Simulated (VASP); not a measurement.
# Br (P6_3/mmc) in VASP: further runs

Runs on Br. Level: PBEsol. Tasks: relaxation of shape and atoms at fixed volume, single point.

Program: VASP 6.6.1. These are calculated values, not measurements. Logs are shortened: lines on timing, memory, paths and dates and some standing lists are left out, and cuts for length are marked.

### Step 1. The cell of the first run

The structure is hexagonal, space group P6_3/mmc (No. 194). Conventional cell: a = 2.867 Å, b = 2.867 Å, c = 3.278 Å, α = 90.00°, β = 90.00°, γ = 120.00°. Br (site symmetry -6m2) has 12 Br at 2.33 to 2.87 Å within 3.1 Å.

### Step 2. Relaxation of shape and atoms at fixed volume, PBEsol

INCAR reads:

```
SYSTEM = Br
PREC = Accurate
ENCUT = 500
EDIFF = 1E-7
ISMEAR = -1
SIGMA = 0.1
LREAL = .False.
LASPH = .True.
NELM = 120
ALGO = Normal
ISIF = 4
LWAVE = .False.
LCHARG = .False.
GGA = PS
IBRION = 2
NSW = 50
EDIFFG = -0.005
GGA_COMPAT = .False.
NELMIN = 4
```

KPOINTS reads:

```
regular mesh
0
Gamma
  14 14 8
  0 0 0
```

POSCAR reads:

```
Br
1.0
    2.8674066628      0.0000000000      0.0000000000
   -1.4337033314      2.4832470129      0.0000000000
    0.0000000000      0.0000000000      3.2783961002
Br
2
Direct
    0.3333333333      0.6666666667      0.2500000000
    0.6666666667      0.3333333333      0.7500000000
```

Potentials or basis: VASP PAW PBE potentials, release 64 (Br).

Started as:

```console
> cat potpaw_PBE.64/Br/POTCAR > POTCAR
> mpirun -np 1 vasp_std > vasp.out
```

OUTCAR:

```text
SYSTEM = Br
   PREC = Accurate
   ENCUT = 500
   EDIFF = 1E-7
   ISMEAR = -1
   LREAL = .False.
   LASPH = .True.
   NELM = 120
   ISIF = 4
   GGA = PS
   IBRION = 2
   NSW = 50
   EDIFFG = -0.005
   NELMIN = 4

 ion  position               nearest neighbor table
   1  0.333  0.667  0.250-   2 2.33   2 2.33   2 2.33   2 2.33   2 2.33   2 2.33
   2  0.667  0.333  0.750-   1 2.33   1 2.33   1 2.33   1 2.33   1 2.33   1 2.33

  LATTYP: Found a hexagonal cell.
 ALAT       =     2.8674066628
 C/A-ratio  =     1.1433314091

  Lattice vectors:

 A1 = (   2.8674066628,   0.0000000000,   0.0000000000)
 A2 = (  -1.4337033314,   2.4832470129,   0.0000000000)
 A3 = (   0.0000000000,   0.0000000000,   3.2783961002)

Analysis of symmetry for initial positions (statically):
=====================================================================
 Subroutine PRICEL returns:
 Original cell was already a primitive cell.

 Routine SETGRP: Setting up the symmetry group for a
 hexagonal supercell.

 Subroutine GETGRP returns: Found 24 space group operations
 (whereof 12 operations were pure point group operations)
 out of a pool of 24 trial point group operations.

The static configuration has the point symmetry D_3d.
 The point group associated with its full space group is D_6h.

Analysis of symmetry for dynamics (positions and initial velocities):
=====================================================================
 Subroutine PRICEL returns:
 Original cell was already a primitive cell.

 Routine SETGRP: Setting up the symmetry group for a
 hexagonal supercell.

 Subroutine GETGRP returns: Found 24 space group operations
 (whereof 12 operations were pure point group operations)
 out of a pool of 24 trial point group operations.

The dynamic configuration has the point symmetry D_3d.
 The point group associated with its full space group is D_6h.

 Subroutine INISYM returns: Found 24 space group operations
 (whereof 12 operations are pure point group operations),
 and found     1 'primitive' translations

----------------------------------------------------------------------------------------

                                     Primitive cell

  volume of cell :      23.3438

  direct lattice vectors                    reciprocal lattice vectors
     2.867406663  0.000000000  0.000000000     0.348747184  0.201349281  0.000000000
    -1.433703331  2.483247013  0.000000000     0.000000000  0.402698562  0.000000000
     0.000000000  0.000000000  3.278396100     0.000000000  0.000000000  0.305027205

  length of vectors
[... 104 lines left out ...]
  Fermi-wavevector in a.u.,A,eV,Ry     =   1.380577  2.608912 25.932607  1.905993
  Thomas-Fermi vector in A             =   2.505441
   LORBIT       =      0    0 simple, 1 ext, 2 COOP (PROOUT), +10 PAW based schemes
   GGA     = PS    functional components
   LHFCALC =     F    Hartree Fock is set to
   AEXX    =    0.0000 exact exchange contribution
   IVDW    =     0    specifies the selected vdW correction
   LEPSILON=     F    determine dielectric tensor
   LRPA    =     F    only Hartree local field effects (RPA)
 conjugate gradient relaxation of ions
 non-spin polarized calculation
  energy-cutoff  :      500.00
  volume of cell :       23.34
 maximum number of plane-waves:       612
 NGX is ok and might be reduce to    24

--------------------------------------- Ionic step        1  -------------------------------------------

 number of electron      14.0000005 magnetization

 Free energy of the ion-electron system (eV)
  ---------------------------------------------------
  ext. energy  EPLUGINS =         0.00000000
  ---------------------------------------------------
  free energy    TOTEN  =         5.87610539 eV

  energy without entropy =        5.90627053  energy(sigma->0) =        5.89118796

------------------------ aborting loop because EDIFF is reached ----------------------------------------

  FORCE on cell =-STRESS in cart. coord.  units (eV):
  Direction    XX          YY          ZZ          XY          YZ          ZX
  --------------------------------------------------------------------------------------
  -------------------------------------------------------------------------------------
  Total       24.7067038     24.7067038     38.2454730      0.0000000      0.0000000     -0.0000000
  in kB     1695.7223893   1695.7223892   2624.9436360      0.0000000      0.0000000     -0.0000000
  external PRESSURE =    2005.4628048 kB  Pullay stress =       0.0000000 kB
[... 275 lines left out ...]
--------------------------------------- Ionic step        9  -------------------------------------------

 number of electron      13.9999987 magnetization

 Free energy of the ion-electron system (eV)
  ---------------------------------------------------
  ext. energy  EPLUGINS =         0.00000000
  ---------------------------------------------------
  free energy    TOTEN  =         3.96073696 eV

  energy without entropy =        3.98953626  energy(sigma->0) =        3.97513661

 E-fermi :  14.1036     XC(G=0): -13.5578

 val. band max:       14.0654298489   @ k =   0.2857   0.2143   0.3750
 cond. band min:      14.1214749157   @ k =   0.2857   0.0714   0.1250
 fundamental gap:      0.0560450668
 Fermi energy:        14.1036329591

 k-point     1 :       0.0000    0.0000    0.0000
  band No.  band energies     occupation
      1     -10.4725      2.00000
      2      -5.0054      2.00000
      3       0.5947      2.00000
      4      16.5745      0.00000
      5      16.5745      0.00000
      6      16.9166      0.00000
      7      18.5507      0.00000
      8      18.5507      0.00000
      9      24.6474      0.00000
     10      24.8593      0.00000
     11      26.9342      0.00000
[... 309 lines left out ...]
 k-point    24 :       0.3571    0.2857    0.0000
  band No.  band energies     occupation
      1      -2.3851      2.00000
      2      -1.5197      2.00000
      3       3.0922      2.00000
      4       5.7789      2.00000
      5       6.1039      2.00000
      6       8.2233      2.00000
      7       8.4957      2.00000
      8       9.6833      2.00000
      9      16.3959      0.00000
     10      29.1425      0.00000
     11      29.3399      0.00000

 [... further k-points ...]

------------------------ aborting loop because EDIFF is reached ----------------------------------------

  FORCE on cell =-STRESS in cart. coord.  units (eV):
  Direction    XX          YY          ZZ          XY          YZ          ZX
  --------------------------------------------------------------------------------------
  -------------------------------------------------------------------------------------
  Total       24.1155925     24.1155925     24.1151234      0.0000000     -0.0000000     -0.0000000
  in kB     1655.1519964   1655.1519960   1655.1197992      0.0000000     -0.0000000     -0.0000000
  external PRESSURE =    1655.1412638 kB  Pullay stress =       0.0000000 kB
[... 17 lines left out ...]
  FREE ENERGIE OF THE ION-ELECTRON SYSTEM (eV)
  ---------------------------------------------------
  free  energy   TOTEN  =         3.9607369567 eV

  energy  without entropy=        3.9895362566  energy(sigma->0) =        3.97513661

 reached required accuracy - stopping structural energy minimisation
```

OSZICAR:

```text
N       E                     dE             d eps       ncg     rms          rms(c)
DAV:   1     0.838533181388E+02    0.83853E+02   -0.71371E+03  2648   0.116E+03
DAV:   2     0.885609306365E+01   -0.74997E+02   -0.70104E+02  3836   0.206E+02
DAV:   3     0.579994105234E+01   -0.30562E+01   -0.30043E+01  3193   0.450E+01
[... 74 lines left out ...]
DAV:   2     0.396066269282E+01    0.14824E-03   -0.59653E-04  2915   0.213E-01    0.438E-02
DAV:   3     0.396073746298E+01    0.74770E-04   -0.14451E-04  3054   0.952E-02    0.100E-02
DAV:   4     0.396073682888E+01   -0.63410E-06   -0.76121E-06  2946   0.229E-02    0.609E-03
DAV:   5     0.396073696261E+01    0.13373E-06   -0.95106E-08  1818   0.292E-03    0.740E-04
DAV:   6     0.396073695668E+01   -0.59249E-08   -0.64000E-09  1398   0.788E-04
   9 F= 0.39607370E+01 E0= 0.39751366E+01  d E =-.220892E-03
```

CONTCAR:

```text
Br
   1.00000000000000
     2.4963835266456385    0.0000000000000000   -0.0000000000000000
    -1.2481917633228192    2.1619315513939186   -0.0000000000000000
    -0.0000000000000000   -0.0000000000000000    4.3253114855194656
  Br
     2
Direct
     0.3333333332999970    0.6666666667000030    0.2500000000000000
     0.6666666667000030    0.3333333332999970    0.7500000000000000

  0.00000000E+00  0.00000000E+00  0.00000000E+00
  0.00000000E+00  0.00000000E+00  0.00000000E+00
```

Wall time 2.3 min (1 thread of Intel Xeon 8481C, shared host); peak memory 0.16 GiB.

Results:

```
Free energy               : 3.9607 eV
Energy gained by relaxing : 957.7 meV/atom
Ionic steps               : 9
Pressure after relaxing   : 165.5 GPa
Band gap on the k mesh    : zero (bands 7 and 8 overlap by 8.87 eV)
```

The path:
```tsv
step	energy change (eV)	largest force (eV/Å)	pressure (GPa)	volume (Å³)
1	0.0000	0.0000	200.55	23.34
2	-1.8460	0.0000	167.36	23.34
3	-1.8663	0.0000	166.21	23.34
4	-1.8981	0.0000	165.56	23.34
5	-1.7795	0.0000	169.14	23.34
6	-1.9140	0.0000	165.46	23.34
7	-1.9151	0.0000	165.56	23.34
8	-1.9152	0.0000	165.48	23.34
9	-1.9154	0.0000	165.51	23.34
```

Final structure:
```xyz
2
Lattice="2.4964 0.0000 0.0000 -1.2482 2.1619 0.0000 0.0000 0.0000 4.3253" Properties=species:S:1:pos:R:3 pbc="T T T"
Br    0.0000    1.4413    1.0813
Br    1.2482    0.7206    3.2440
```

Caveat: a cell axis changed by over 15 % at a fixed basis, so the end point is rough; the PAW data sets were made with another functional, which shifts forces and pressure a little.

### Step 3. Single point, PBEsol (13.49 Å³/atom)

This run uses another cell than the first one, of 13.49 Å³/atom.

INCAR reads:

```
PREC = Accurate
ENCUT = 500
EDIFF = 1E-6
ISMEAR = -1
SIGMA = 0.1
LREAL = False
LASPH = True
NELM = 120
ALGO = Normal
ISIF = 2
LWAVE = False
LCHARG = True
GGA = PS
LELF = True
LVHAR = True
NBANDS = 14
GGA_COMPAT = False
```

KPOINTS reads:

```
Automatic mesh
0
Gamma
  14 14 8
```

POSCAR reads:

```
Br
1.0
    2.6107843330      0.0000000000      0.0000000000
   -1.3053921665      2.2610055562      0.0000000000
    0.0000000000      0.0000000000      4.5697120897
Br
2
Direct
    0.3333333333      0.6666666667      0.2500000000
    0.6666666667      0.3333333333      0.7500000000
```

Potentials or basis: VASP PAW PBE potentials, release 64 (Br).

Started as:

```console
> cat potpaw_PBE.64/Br/POTCAR > POTCAR
> mpirun -np 1 vasp_std > vasp.out
```

Wall time 17 s (1 thread of Intel Xeon 8481C, shared host); peak memory 0.16 GiB.

The run converged. Its results:

| Item | Value |
| --- | --- |
| Free energy | 1.0799 eV |
| Pressure | 95.4 GPa |
| Band gap on the k mesh | zero (bands 7 and 8 overlap by 7.08 eV) |

Stress tensor (GPa, compression positive):
```
95.49  0.00  0.00
 0.00 95.49  0.00
 0.00  0.00 95.26
```

Levels at points of the mesh, in eV from the Fermi level:
| k point | band 4 | band 5 | band 6 | band 7 | band 8 | band 9 | band 10 | band 11 |
| --- | --- | --- | --- | --- | --- | --- | --- | --- |
| (0.00, 0.00, 0.00) | 2.00 | 2.08 | 2.08 | 3.61 | 3.61 | 10.34 | 10.48 | 12.80 |
| (0.50, 0.00, 0.00) | -8.44 | -6.07 | -3.14 | -2.09 | 1.10 | 4.77 | 7.93 | 9.79 |
| (0.00, 0.00, 0.50) | -5.50 | 2.84 | 2.84 | 2.84 | 2.84 | 11.49 | 11.49 | 12.71 |
| (0.50, 0.00, 0.50) | -10.74 | -1.59 | -1.59 | -0.79 | -0.79 | 6.19 | 6.19 | 6.81 |

Caveat: the cell stands under pressure; the PAW data sets were made with another functional, which shifts forces and pressure a little.

The gap in the log of VASP goes by the Fermi energy; the results here count the filled bands.